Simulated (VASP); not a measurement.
# Rh (Im-3m) in VASP: further runs

Rh is run at these levels: r2SCAN; tasks: single point.

All numbers are computed with VASP 6.6.1; they aren't measurements. Logs are shortened: lines on timing, memory, paths and dates and some standing lists are left out, and cuts for length are marked.

### 1 The cell of the first run

Symmetry: Im-3m, No. 229, cubic system. The conventional cell has a = 3.058 Å, b = 3.058 Å, c = 3.058 Å, α = 90.00°, β = 90.00°, γ = 90.00°. Within 3.5 Å of Rh (site symmetry m-3m) lie 14 Rh at 2.65 to 3.06 Å.

This isn't the form of Rh at room conditions, which is fcc.

### 2 Single point, r2SCAN, collinear spin, ferromagnetic start

Contents of POSCAR:

```
Rh
1.0
   -1.5292044132      1.5292044132      1.5292044132
    1.5292044132     -1.5292044132      1.5292044132
    1.5292044132      1.5292044132     -1.5292044132
Rh
1
Direct
    0.0000000000      0.0000000000      0.0000000000
```

Contents of INCAR.step1:

```
ALGO = Normal
EDIFF = 1E-5
ENCUT = 680
GGA = PE
GGA_COMPAT = F
ISMEAR = -1
ISPIN = 2
LASPH = T
LCHARG = F
LMAXMIX = 4
LREAL = F
LWAVE = T
MAGMOM = 1
NBANDS = 18
NELM = 200
PREC = Accurate
SIGMA = 0.05
```

Contents of INCAR.step2:

```
ALGO = Normal
EDIFF = 1E-6
ENCUT = 680
GGA_COMPAT = F
ISIF = 2
ISMEAR = -1
ISPIN = 2
ISTART = 1
LASPH = T
LCHARG = F
LMAXMIX = 4
LMIXTAU = T
LORBIT = 11
LREAL = F
LWAVE = F
MAGMOM = 1
METAGGA = R2SCAN
NBANDS = 18
NELM = 200
PREC = Accurate
SIGMA = 0.05
```

Contents of KPOINTS:

```
k-points
0
Gamma
  15 15 15
```

Potentials or basis: VASP PAW PBE potentials, release 64 (Rh_sv_GW).

Launch:

```console
$ cat potpaw_PBE.64/Rh_sv_GW/POTCAR > POTCAR
$ cp INCAR.step1 INCAR
$ mpirun -np 1 vasp_std > vasp.out
$ cp INCAR.step2 INCAR
$ mpirun -np 1 vasp_std > vasp.out
```

OUTCAR:

```text
EDIFF = 1E-6
   ENCUT = 680
   ISIF = 2
   ISMEAR = -1
   ISPIN = 2
   ISTART = 1
   LASPH = T
   LORBIT = 11
   LREAL = F
   METAGGA = R2SCAN
   NELM = 200
   PREC = Accurate

 ion  position               nearest neighbor table
   1  0.000  0.000  0.000-

  LATTYP: Found a body centered cubic cell.
 ALAT       =     3.0584088264

  Lattice vectors:

 A1 = (  -1.5292044132,   1.5292044132,   1.5292044132)
 A2 = (   1.5292044132,  -1.5292044132,   1.5292044132)
 A3 = (   1.5292044132,   1.5292044132,  -1.5292044132)

Analysis of symmetry for initial positions (statically):
=====================================================================
 Subroutine PRICEL returns:
 Original cell was already a primitive cell.

 Routine SETGRP: Setting up the symmetry group for a
 body centered cubic supercell.

 Subroutine GETGRP returns: Found 48 space group operations
 (whereof 48 operations were pure point group operations)
 out of a pool of 48 trial point group operations.

The static configuration has the point symmetry O_h .

Analysis of symmetry for dynamics (positions and initial velocities):
=====================================================================
 Subroutine PRICEL returns:
 Original cell was already a primitive cell.

 Routine SETGRP: Setting up the symmetry group for a
 body centered cubic supercell.

 Subroutine GETGRP returns: Found 48 space group operations
 (whereof 48 operations were pure point group operations)
 out of a pool of 48 trial point group operations.

The dynamic configuration has the point symmetry O_h .

Analysis of structural, dynamic, and magnetic symmetry:
=====================================================================
 Subroutine PRICEL returns:
 Original cell was already a primitive cell.

 Routine SETGRP: Setting up the symmetry group for a
 body centered cubic supercell.

 Subroutine GETGRP returns: Found 48 space group operations
 (whereof 48 operations were pure point group operations)
 out of a pool of 48 trial point group operations.

The overall configuration has the point symmetry O_h .

 Subroutine INISYM returns: Found 48 space group operations
 (whereof 48 operations are pure point group operations),
 and found     1 'primitive' translations

----------------------------------------------------------------------------------------

                                     Primitive cell

  volume of cell :      14.3040

  direct lattice vectors                    reciprocal lattice vectors
    -1.529204413  1.529204413  1.529204413     0.000000000  0.326967406  0.326967406
     1.529204413 -1.529204413  1.529204413     0.326967406  0.000000000  0.326967406
     1.529204413  1.529204413 -1.529204413     0.326967406  0.326967406  0.000000000

  length of vectors
     2.648659739  2.648659739  2.648659739     0.462401740  0.462401740  0.462401740

  position of ions in fractional coordinates (direct lattice)
     0.000000000  0.000000000  0.000000000

  ion indices of the primitive-cell ions
   primitive index   ion index
                 1           1

----------------------------------------------------------------------------------------

 KPOINTS: k-points

Automatic generation of k-mesh.
 Grid dimensions read from file:
 generate k-points for:   15   15   15

 Generating k-lattice:

  Cartesian coordinates                     Fractional coordinates (reciprocal lattice)
     0.000000000  0.021797827  0.021797827     0.066666667  0.000000000  0.000000000
     0.021797827  0.000000000  0.021797827     0.000000000  0.066666667  0.000000000
     0.021797827  0.021797827  0.000000000     0.000000000  0.000000000  0.066666667

  Length of vectors
     0.030826783  0.030826783  0.030826783

  Shift w.r.t. Gamma in fractional coordinates (k-lattice)
     0.000000000  0.000000000  0.000000000

 Subroutine IBZKPT returns following result:
 ===========================================

 Found    120 irreducible k-points:

 Following reciprocal coordinates:
            Coordinates               Weight
  0.000000  0.000000  0.000000      1.000000
  0.066667  0.000000  0.000000     12.000000
  0.133333  0.000000  0.000000     12.000000
  0.200000  0.000000  0.000000     12.000000
  0.266667  0.000000  0.000000     12.000000
  0.333333  0.000000  0.000000     12.000000
[... 16 lines left out ...]
  0.333333  0.200000  0.000000     48.000000
  0.400000  0.200000 -0.000000     24.000000
 [... further k-points ...]
   k-points           NKPTS =    120   k-points in BZ     NKDIM =    120   number of bands    NBANDS=     18
   number of dos      NEDOS =    301   number of ions     NIONS =      1
   total plane-waves  NPLWV =  13824
   dimension x,y,z NGX =    24 NGY =   24 NGZ =   24
   dimension x,y,z NGXF=    48 NGYF=   48 NGZF=   48
   ions per type =               1
   NGX,Y,Z   is equivalent  to a cutoff of  15.06, 15.06, 15.06 a.u.
   NGXF,Y,Z  is equivalent  to a cutoff of  30.13, 30.13, 30.13 a.u.
 SYSTEM =  unknown system
   PREC   = accura    normal or accurate (medium, high low for compatibility)
   ISTART =      1    job   : 0-new  1-cont  2-samecut
   ICHARG =      0    charge: 1-file 2-atom 10-const
   ISPIN  =      2    spin polarized calculation?
   LNONCOLLINEAR =      F non collinear calculations
   LSORBIT =      F    spin-orbit coupling
   LASPH  =      T    aspherical Exc in radial PAW
   ENCUT  =  680.0 eV  49.98 Ry    7.07 a.u.   5.63  5.63  5.63*2*pi/ulx,y,z
   NELM   =    200;   NELMIN=  2; NELMDL=  0     # of ELM steps
   EDIFF  = 0.1E-05   stopping-criterion for ELM
   LREAL  =      F    real-space projection
   EDIFFG = 0.1E-04   stopping-criterion for IOM
   NSW    =      0    number of steps for IOM
   IBRION =     -1    ionic relax: 0-MD 1-quasi-New 2-CG
   NFREE  =      0    steps in history (QN), initial steepest desc. (CG)
   ISIF   =      2    stress and relaxation
   ISYM   =      2    0-nonsym 1-usesym 2-fastsym
   POTIM  = 0.5000    time-step for ionic-motion
   TEBEG  =    0.0;   TEEND  =   0.0 temperature during run
   PSTRESS=    0.0 pullay stress
   NELECT =      17.0000    total number of electrons
   NUPDOWN=      -1.0000    fix difference up-down
   EMIN   =  10.00;   EMAX   =-10.00  energy-range for DOS
   EFERMI =   0.00;   METHOD = LEGACY
   ISMEAR =    -1;   SIGMA  =   0.05  broadening in eV -4-tet -1-fermi 0-gaus
   EFERMI_NEDOS =   21; number of points for ismear=-14 and -15
   IALGO  =     38    algorithm
   IMIX   =      4    mixing-type and parameters
     AMIX     =   0.40;   BMIX     =  1.00
     AMIX_MAG =   1.60;   BMIX_MAG =  1.00
  volume/ion in A,a.u.               =      14.30        96.53
  Fermi-wavevector in a.u.,A,eV,Ry     =   1.734093  3.276960 40.913765  3.007077
  Thomas-Fermi vector in A             =   2.807954
   LORBIT       =     11    0 simple, 1 ext, 2 COOP (PROOUT), +10 PAW based schemes
   METAGGA = R2SCAN    functional components
   LHFCALC =     F    Hartree Fock is set to
   AEXX    =    0.0000 exact exchange contribution
   IVDW    =     0    specifies the selected vdW correction
   LEPSILON=     F    determine dielectric tensor
   LRPA    =     F    only Hartree local field effects (RPA)
 spin polarized calculation
  energy-cutoff  :      680.00
  volume of cell :       14.30
 maximum number of plane-waves:       603
   NGX = 11   NGY = 11   NGZ = 11

 number of electron      17.0000004 magnetization       0.9288126

 Free energy of the ion-electron system (eV)
  ---------------------------------------------------
  ext. energy  EPLUGINS =         0.00000000
  ---------------------------------------------------
  free energy    TOTEN  =       -22.96685103 eV

  energy without entropy =      -22.95675989  energy(sigma->0) =      -22.96180546

 E-fermi :  10.0592     XC(G=0): -14.9824

 val. band max:       10.0531347319   @ k =   0.1333   0.0667   0.0667
 cond. band min:      10.0729081688   @ k =   0.1333   0.1333   0.1333
 fundamental gap:      0.0197734369
 Fermi energy:        10.0592352615

 spin component 1

 k-point     1 :       0.0000    0.0000    0.0000
  band No.  band energies     occupation
      1     -71.3940      1.00000
      2     -38.1080      1.00000
      3     -38.1080      1.00000
      4     -38.1080      1.00000
      5       2.1733      1.00000
      6       6.6072      1.00000
[... 10 lines left out ...]
     17      41.5403      0.00000
     18      41.5403      0.00000

 k-point     2 :       0.0667    0.0000    0.0000
  band No.  band energies     occupation
      1     -71.3893      1.00000
      2     -38.1383      1.00000
      3     -38.1180      1.00000
      4     -38.1080      1.00000
      5       2.3623      1.00000
      6       6.5344      1.00000
[... 10 lines left out ...]
     17      41.4306      0.00000
     18      43.6184      0.00000

 k-point     3 :       0.1333    0.0000    0.0000
  band No.  band energies     occupation
      1     -71.3758      1.00000
      2     -38.2234      1.00000
      3     -38.1465      1.00000
      4     -38.1079      1.00000
      5       2.8907      1.00000
      6       6.3341      1.00000
[... 10 lines left out ...]
     17      41.3592      0.00000
     18      45.7418      0.00000

 k-point     4 :       0.2000    0.0000    0.0000
  band No.  band energies     occupation
      1     -71.3559      1.00000
      2     -38.3475      1.00000
      3     -38.1881      1.00000
      4     -38.1079      1.00000
      5       3.5965      1.00000
      6       6.0520      1.00000
[... 375 lines left out ...]
      4     -38.1701      1.00000
      5       4.7537      1.00000
      6       5.5534      1.00000
[... 10 lines left out ...]
     17      42.5459      0.00000
     18      44.8500      0.00000

 k-point    23 :       0.3333    0.2000    0.0000
  band No.  band energies     occupation
      1     -71.2784      1.00000
      2     -38.6938      1.00000
      3     -38.4078      1.00000
      4     -38.1743      1.00000
      5       4.6143      1.00000
      6       5.4702      1.00000
[... 10 lines left out ...]
     17      43.4461      0.00000
     18      45.9293      0.00000

 k-point    24 :       0.4000    0.2000   -0.0000
  band No.  band energies     occupation
      1     -71.2745      1.00000
      2     -38.7048      1.00000
      3     -38.4270      1.00000
      4     -38.1755      1.00000
      5       4.5521      1.00000
      6       5.4466      1.00000
[... 10 lines left out ...]
     17      44.6303      0.00000
     18      45.4941      0.00000

 [... further k-points ...]

 spin component 2

 k-point     1 :       0.0000    0.0000    0.0000
  band No.  band energies     occupation
      1     -70.4082      1.00000
      2     -37.0562      1.00000
      3     -37.0562      1.00000
      4     -37.0562      1.00000
      5       2.1208      1.00000
      6       7.2769      1.00000
[... 10 lines left out ...]
     17      42.3560      0.00000
     18      42.3560      0.00000

 k-point     2 :       0.0667    0.0000    0.0000
  band No.  band energies     occupation
      1     -70.4033      1.00000
      2     -37.0879      1.00000
      3     -37.0667      1.00000
      4     -37.0562      1.00000
      5       2.3111      1.00000
      6       7.1992      1.00000
[... 10 lines left out ...]
     17      41.9158      0.00000
     18      44.2320      0.00000

 k-point     3 :       0.1333    0.0000    0.0000
  band No.  band energies     occupation
      1     -70.3894      1.00000
      2     -37.1769      1.00000
      3     -37.0962      1.00000
      4     -37.0562      1.00000
      5       2.8492      1.00000
      6       6.9855      1.00000
[... 10 lines left out ...]
     17      41.5693      0.00000
     18      46.2085      0.00000

 k-point     4 :       0.2000    0.0000    0.0000
  band No.  band energies     occupation
      1     -70.3688      1.00000
      2     -37.3066      1.00000
      3     -37.1394      1.00000
      4     -37.0563      1.00000
      5       3.6056      1.00000
      6       6.6857      1.00000
[... 375 lines left out ...]
      4     -37.1212      1.00000
      5       5.2285      1.00000
      6       6.1997      1.00000
[... 10 lines left out ...]
     17      42.9602      0.00000
     18      45.4254      0.00000

 k-point    23 :       0.3333    0.2000    0.0000
  band No.  band energies     occupation
      1     -70.2888      1.00000
      2     -37.6675      1.00000
      3     -37.3686      1.00000
      4     -37.1256      1.00000
      5       5.1380      1.00000
      6       6.0784      1.00000
[... 10 lines left out ...]
     17      43.8641      0.00000
     18      46.5213      0.00000

 k-point    24 :       0.4000    0.2000   -0.0000
  band No.  band energies     occupation
      1     -70.2848      1.00000
      2     -37.6790      1.00000
      3     -37.3886      1.00000
      4     -37.1268      1.00000
      5       5.0887      1.00000
      6       6.0410      1.00000
[... 10 lines left out ...]
     17      45.0512      0.00000
     18      46.0507      0.00000

 [... further k-points ...]

------------------------ aborting loop because EDIFF is reached ----------------------------------------

  FORCE on cell =-STRESS in cart. coord.  units (eV):
  Direction    XX          YY          ZZ          XY          YZ          ZX
  --------------------------------------------------------------------------------------
  -------------------------------------------------------------------------------------
  Total        0.0114244      0.0114244      0.0114244      0.0000000     -0.0000000      0.0000000
  in kB        1.2796394      1.2796394      1.2796394      0.0000000     -0.0000000      0.0000000
  external PRESSURE =       1.2796394 kB  Pullay stress =       0.0000000 kB

 VOLUME and BASIS-vectors are now :
 -----------------------------------------------------------------------------
  energy-cutoff  :      680.00
  volume of cell :       14.30
      direct lattice vectors                 reciprocal lattice vectors
    -1.529204413  1.529204413  1.529204413     0.000000000  0.326967406  0.326967406
     1.529204413 -1.529204413  1.529204413     0.326967406  0.000000000  0.326967406
     1.529204413  1.529204413 -1.529204413     0.326967406  0.326967406  0.000000000

 POSITION                                       TOTAL-FORCE (eV/Angst)
 -----------------------------------------------------------------------------------
      0.00000      0.00000      0.00000         0.000000     -0.000000      0.000000
 -----------------------------------------------------------------------------------
    total drift:                                0.000000      0.000000      0.000000

  FREE ENERGIE OF THE ION-ELECTRON SYSTEM (eV)
  ---------------------------------------------------
  free  energy   TOTEN  =       -22.9668510306 eV

  energy  without entropy=      -22.9567598873  energy(sigma->0) =      -22.96180546

 total charge

# of ion       s       p       d       f       tot
--------------------------------------------------
    1        2.192   6.193   6.524   0.022  14.930

 magnetization (x)

# of ion       s       p       d       f       tot
--------------------------------------------------
    1        0.003  -0.013   0.942   0.000   0.932
```

Run time: 5.7 min. Hardware: 1 thread of Intel Xeon Platinum 8259CL at 2.50GHz (Skylake/Cascade Lake), shared host; peak memory 0.23 GiB.

What came out:

* Free energy: -22.9669 eV
* Pressure: 0.1 GPa
* Net moment: 0.93 μB per cell
* Site moments: Rh +0.93 μB
* Valence electrons inside the program's atomic spheres: Rh 14.93

Caveat: the PAW data sets were made with another functional, which shifts forces and pressure a little.

### 3 Single point, r2SCAN, collinear spin, ferromagnetic start (13.73 Å³/atom)

This run uses another cell than the first one, of 13.73 Å³/atom.

Contents of POSCAR:

```
Rh
1.0
   -1.5085369552      1.5085369552      1.5085369552
    1.5085369552     -1.5085369552      1.5085369552
    1.5085369552      1.5085369552     -1.5085369552
Rh
1
Direct
    0.0000000000      0.0000000000      0.0000000000
```

Contents of INCAR.step1:

```
  ALGO = Normal
  EDIFF = 1E-5
  ENCUT = 680
  GGA = PE
  GGA_COMPAT = F
  ISMEAR = -1
  ISPIN = 2
  LASPH = T
  LCHARG = F
  LMAXMIX = 4
  LREAL = F
  LWAVE = T
  MAGMOM = 0.873
  NBANDS = 18
  NELM = 200
  PREC = Accurate
  SIGMA = 0.05
```

Contents of INCAR.step2:

```
  ALGO = Normal
  EDIFF = 1E-6
  ENCUT = 680
  GGA_COMPAT = F
  ISIF = 2
  ISMEAR = -1
  ISPIN = 2
  ISTART = 1
  LASPH = T
  LCHARG = F
  LMAXMIX = 4
  LMIXTAU = T
  LORBIT = 11
  LREAL = F
  LWAVE = F
  MAGMOM = 0.873
  METAGGA = R2SCAN
  NBANDS = 18
  NELM = 200
  PREC = Accurate
  SIGMA = 0.05
```

Contents of KPOINTS:

```
k-points
0
Gamma
  16 16 16
```

Potentials or basis: VASP PAW PBE potentials, release 64 (Rh_sv_GW).

Launch:

```console
$ cat potpaw_PBE.64/Rh_sv_GW/POTCAR > POTCAR
$ cp INCAR.step1 INCAR
$ mpirun -np 1 vasp_std > vasp.out
$ cp INCAR.step2 INCAR
$ mpirun -np 1 vasp_std > vasp.out
```

It took 2.8 min on 1 thread of Intel Xeon Platinum 8488C (Sapphire Rapids), shared host; peak memory 0.24 GiB.

The run converged. Its results:

```yaml
Free_energy: -22.9509 eV
Pressure: 9.7 GPa
Net_moment: 0.72 μB per cell
Site_moments: Rh +0.73 μB
Valence_electrons_inside_the_program's_atomic_spheres: Rh 14.98
```

Levels at points of the mesh, in eV from the Fermi level:
Spin up:
| k point | band 6 | band 7 | band 8 | band 9 | band 10 | band 11 | band 12 | band 13 |
| --- | --- | --- | --- | --- | --- | --- | --- | --- |
| (0.00, 0.00, 0.00) | -3.50 | -3.50 | -3.50 | -1.26 | -1.26 | 18.91 | 18.91 | 18.91 |
| (0.50, 0.00, 0.00) | -5.08 | -1.21 | -0.90 | 1.23 | 1.36 | 9.66 | 15.05 | 19.26 |
| (0.50, 0.50, 0.50) | -6.77 | 0.70 | 0.70 | 0.70 | 9.92 | 9.92 | 9.92 | 19.81 |
Spin down:
```
           k point  band 5  band 6  band 7  band 8  band 9  band 10  band 11  band 12
(0.00, 0.00, 0.00)   -8.18   -3.02   -3.02   -3.02   -0.11    -0.11    18.96    18.96
(0.50, 0.00, 0.00)   -6.15   -4.67   -0.25    0.29    1.26     1.82    10.11    15.08
(0.50, 0.50, 0.50)   -6.05   -6.05    1.28    1.28    1.28    10.00    10.00    10.00
```

Caveat: the cell stands under pressure; the PAW data sets were made with another functional, which shifts forces and pressure a little.
